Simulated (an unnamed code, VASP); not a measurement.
**Ge2Sb2Te5: VASP beside the unnamed code**

INCAR

```
ALGO = Normal
EDIFF = 1E-7
ENCUT = 520
GGA = PE
ISIF = 2
ISMEAR = 0
LASPH = True
LCHARG = True
LELF = True
LREAL = False
LVHAR = True
LWAVE = False
NBANDS = 44
NELM = 60
PREC = Accurate
SIGMA = 0.03
```

File KPOINTS:

```
k-points
0
Gamma
  9 9 2
```

Contents of POSCAR:

```
Ge2Sb2Te5
1.0
    4.2639992940      0.0000000000      0.0000000000
   -2.1319996470      3.6927317103      0.0000000000
    0.0000000000      0.0000000000     18.6894000000
Ge Sb Te
2 2 5
Direct
    0.0000000000      0.0000000000      0.3314713560
    0.0000000000      0.0000000000      0.6685286440
    0.3333333333      0.6666666667      0.1121550832
    0.6666666667      0.3333333333      0.8878449168
    0.0000000000      0.0000000000      0.0000000000
    0.3333333333      0.6666666667      0.7913602895
    0.6666666667      0.3333333333      0.2086397105
    0.3333333333      0.6666666667      0.4097504733
    0.6666666667      0.3333333333      0.5902495267
```

Input for the unnamed code:

```yaml
crystal:
  lattice:
    - [4.263999294, 0.0, 0.0]
    - [-2.131999647, 3.6927317103, 0.0]
    - [0.0, 0.0, 18.6894]
  atoms:
    - { symbol: Ge, position: [0.0, 0.0, 0.331471356] }
    - { symbol: Ge, position: [0.0, 0.0, 0.668528644] }
    - { symbol: Sb, position: [0.3333333333, 0.6666666667, 0.1121550832] }
    - { symbol: Sb, position: [0.6666666667, 0.3333333333, 0.8878449168] }
    - { symbol: Te, position: [0.0, 0.0, 0.0] }
    - { symbol: Te, position: [0.3333333333, 0.6666666667, 0.7913602895] }
    - { symbol: Te, position: [0.6666666667, 0.3333333333, 0.2086397105] }
    - { symbol: Te, position: [0.3333333333, 0.6666666667, 0.4097504733] }
    - { symbol: Te, position: [0.6666666667, 0.3333333333, 0.5902495267] }
basis:
  ecutwfc: 420
kpoints:
  mp_grid: { grid: [9, 9, 2] }
hamiltonian:
  xc: pbe
  pseudopotentials: { kind: paw, paw: { folder: soft_1 } }
scf:
  occupations: { method: gaussian, width: 0.03 }
output:
  forces: true
  stress: true
  eigenvalues: true
```

Alike in both runs: task single point; functional PBE; k mesh 9 × 9 × 2; occupations gaussian, width 0.03 eV; no spin polarisation.

|  | VASP | unnamed code |
| --- | --- | --- |
| version | VASP 6.6.1 | unnamed code |
| potentials or method | VASP PAW PBE potentials, release 64 (Ge_d, Sb, Te) | scalar-relativistic, plane waves, PAW |
| plane-wave cutoff (eV) | 520 | 420 |
| valence electrons in the cell | 68 | 138 |

```tsv
	VASP	unnamed code	unnamed code less VASP
gap on the k mesh at the Fermi level (eV)	0.07	0.07	-0.002
least direct gap on the mesh (eV)	0.14	0.14	-0.003
pressure (GPa)	-1.4	-1.3	+0.02
traceless stress, the component that is largest in VASP (GPa)	-0.68	-0.68	-0.004
rms of the force components (eV/Å)	0.114	0.120	+0.0064
```

Atom by atom the forces differ by 0.007 eV/Å (rms over components). With one functional, cell and mesh, what is left measures potentials, basis and numerics. VASP's potentials hold 68 valence electrons a cell and the unnamed code's 138, so a difference there can come from the potentials and not from the codes.

Neither program's run includes spin-orbit coupling.

Run times:

|  | VASP | unnamed code |
| --- | --- | --- |
| wall time | not given | 29 s |
| run on | 1 core | 2 threads |
| processor | Intel Xeon Platinum 8488C (Sapphire Rapids) | Arm Neoverse N1 |
| launch command | `mpirun -np 1 vasp_std > vasp.out` | `dft run input.yaml --threads 2 --pin off --max-ram 4096MiB --backend cpu --events-out ev --progress --plain --runs-dir out` |

Each run was timed once on a shared host, so it is rough. A time includes anything else that the run computed. The unnamed code was a development build. These times show the scale of the cost.
